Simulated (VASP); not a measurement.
A run of VASP 6.6.1 is set up as follows.

File INCAR:

```
SYSTEM = CdTe
ALGO = Normal
DIPOL = 0.5 0.5 0.500
EDIFF = 1E-6
ENCUT = 400
GGA = PE
GGA_COMPAT = .False.
IDIPOL = 3
ISIF = 2
ISMEAR = 0
IVDW = 12
LASPH = .True.
LCHARG = .False.
LDIPOL = .True.
LREAL = .False.
LWAVE = .False.
NBANDS = 16
NELM = 120
NELMDL = -8
PREC = Accurate
SIGMA = 0.02
```

File KPOINTS:

```
k-points
0
Gamma
  9 9 1
  0 0 0
```

Contents of POSCAR:

```
CdTe
1.0
    4.5990000000      0.0000000000      0.0000000000
   -2.2995000000      3.9828508320      0.0000000000
    0.0000000000      0.0000000000     28.0000000000
Cd Te
1 1
Direct
    0.3333333333      0.6666666667      0.5101964286
    0.6666666667      0.3333333333      0.4898035714
```

Potentials or basis: VASP PAW PBE potentials, release 64 (Cd, Te).

Run with:

```bash
$ cat potpaw_PBE.64/Cd/POTCAR potpaw_PBE.64/Te/POTCAR > POTCAR
$ mpirun -np 1 vasp_std > vasp.out
```

Q: Estimate the band gap on the k mesh.

A: 1.43 eV.

Q: Predict the dispersion energy per atom.

A: -0.158 eV.

Q: What does it give for the largest force?

A: 0.086 eV/Å.

Forces on the atoms (eV/Å):
```
Cd   0.000  0.000  0.086
Te   0.000  0.000 -0.086
```

Caveat: spin-orbit coupling is left out, which moves the levels of the heavy elements.

The PBE+D3(BJ) single point behind this (2 atoms in its input) took 1.8 min of wall time on one MPI rank of Intel Xeon 8481C. The host was shared with other jobs, which can slow a run.
